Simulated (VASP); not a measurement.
Write the native input for VASP 6.6.1 that does the following.

```
Task                               : relaxation of cell and atoms
Functional                         : HSE06
Potentials or basis                : VASP PAW PBE potentials, release 64 (Cd, S)
Cutoff                             : 600 eV
k mesh                             : 6 × 6 × 6
Occupations                        : gaussian, width 0.02 eV
Spin                               : no spin polarisation
Dipole correction                  : no
Grid for exact exchange (PRECFOCK) : Normal
Further INCAR settings             : ALGO = Normal; EDIFF = 1e-07; IBRION = 2; EDIFFG = -0.005; NSW = 100; ISIF = 3
Share of exact exchange            : 0.25
Screening parameter                : 0.2079 1/Å
```

The system is CdS.

```xyz
2
Lattice="0.0000 2.9165 2.9165 2.9165 0.0000 2.9165 2.9165 2.9165 0.0000" Properties=species:S:1:pos:R:3 pbc="T T T"
Cd    0.0000    0.0000    0.0000
S     1.4583    1.4583    1.4583
```

The input as run:

POSCAR

```
CdS
1.0
    0.0000000000      2.9165000000      2.9165000000
    2.9165000000      0.0000000000      2.9165000000
    2.9165000000      2.9165000000      0.0000000000
Cd S
1 1
Direct
    0.0000000000      0.0000000000      0.0000000000
    0.2500000000      0.2500000000      0.2500000000
```

INCAR.step1

```
PREC = Accurate ; ENCUT = 600
EDIFF = 1E-5 ; ISMEAR = 0
SIGMA = 0.02 ; LREAL = F
LASPH = T ; NELM = 60
ALGO = Normal ; LWAVE = T
LCHARG = F ; GGA = PE
NBANDS = 16 ; KPAR = 2
```

INCAR.step2

```
PREC = Accurate ; ENCUT = 600
EDIFF = 1E-7 ; ISMEAR = 0
SIGMA = 0.02 ; LREAL = F
LASPH = T ; NELM = 60
ALGO = Normal ; ISIF = 3
LWAVE = F ; LCHARG = F
GGA = PE ; LHFCALC = T
HFSCREEN = 0.2079 ; PRECFOCK = Normal
IBRION = 2 ; NSW = 100
EDIFFG = -0.005 ; ISTART = 1
KPAR = 2
```

KPOINTS

```
Automatic mesh
0
Gamma
  6 6 6
```

Potentials or basis: VASP PAW PBE potentials, release 64 (Cd, S).

The run is started by

```console
$ cat potpaw_PBE.64/Cd/POTCAR potpaw_PBE.64/S/POTCAR > POTCAR
$ cp INCAR.step1 INCAR
$ mpirun -np 2 vasp_std > vasp.out
$ cp INCAR.step2 INCAR
$ mpirun -np 2 vasp_std > vasp.out
```

It gave:

```yaml
Relaxed_volume: 25.60 Å³/atom
Relaxed_cell: a = 4.168 Å, b = 4.168 Å, c = 4.168 Å, α = 60.00°, β = 60.00°, γ = 60.00°
Space_group_after_relaxing_to_0.1_Å: F-43m (No. 216)
Energy_gained_by_relaxing: 4.8 meV/atom
Ionic_steps: 3
Pressure_after_relaxing: 0.0 GPa
Band_gap_on_the_k_mesh: 2.09 eV
```

Caveat: the PAW data sets were made with another functional, which shifts forces and pressure a little.

It took 63 min on 2 MPI ranks on Intel(R) Xeon(R) 6975P-C (Granite Rapids), with other jobs on the host, peak memory 0.32 GiB a rank.
